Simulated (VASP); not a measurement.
A run of VASP 6.6.1 is set up as follows.

The input INCAR:

```
SYSTEM = V2SiN2
  ALGO = Normal
  EDIFF = 1E-7
  ENCUT = 520
  GGA = PE
  ISIF = 2
  ISMEAR = 0
  LASPH = .True.
  LCHARG = .False.
  LREAL = .False.
  LWAVE = .False.
  NBANDS = 51
  NELM = 100
  PREC = Accurate
  SIGMA = 0.1
```

KPOINTS

```
k-points
0
Gamma
  4 4 4
  0 0 0
```

POSCAR

```
V2SiN2
1.0
    4.2773476528      0.0000000000      0.0000000000
    2.0236371419      3.8082689639      0.0000000000
    0.5179868646      0.5002624528      6.8234344758
V Si N
4 2 4
Direct
    0.7660302168      0.4562379225      0.9854521953
    0.4915954159      0.7550475742      0.4901175950
    0.2063175376      0.4571250925      0.2514555033
    0.3891287618      0.2184868396      0.7507149289
    0.9108077507      0.0820265502      0.3254614080
    0.0366103409      0.8977563675      0.7972066380
    0.6885700238      0.6500287622      0.2286163046
    0.7411038632      0.7117156262      0.7274070488
    0.2515334961      0.5187090966      0.9686051199
    0.5183025931      0.2528661687      0.4749632581
```

Potentials or basis: VASP PAW PBE potentials, release 64 (V_sv, Si, N).

The run is started by

```sh
$ cat potpaw_PBE.64/V_sv/POTCAR potpaw_PBE.64/Si/POTCAR potpaw_PBE.64/N/POTCAR > POTCAR
$ mpirun -np 1 vasp_std > vasp.out
```

(1) Predict the pressure.

(2) Predict the largest force.

(3) What does it give for the band gap on the k mesh?

Results:

(1) 1.9 GPa.

(2) 0.285 eV/Å.

(3) zero (bands 40 and 41 overlap by 0.11 eV).

Caveat: the k points lie up to 0.42 Å⁻¹ apart; the run has no spin polarisation.

Time and hardware: the PBE single point behind this (10 atoms in its input) needed 7.9 min of wall time on one MPI rank of Intel Xeon 8259CL. The host was shared with other jobs, which can slow a run.
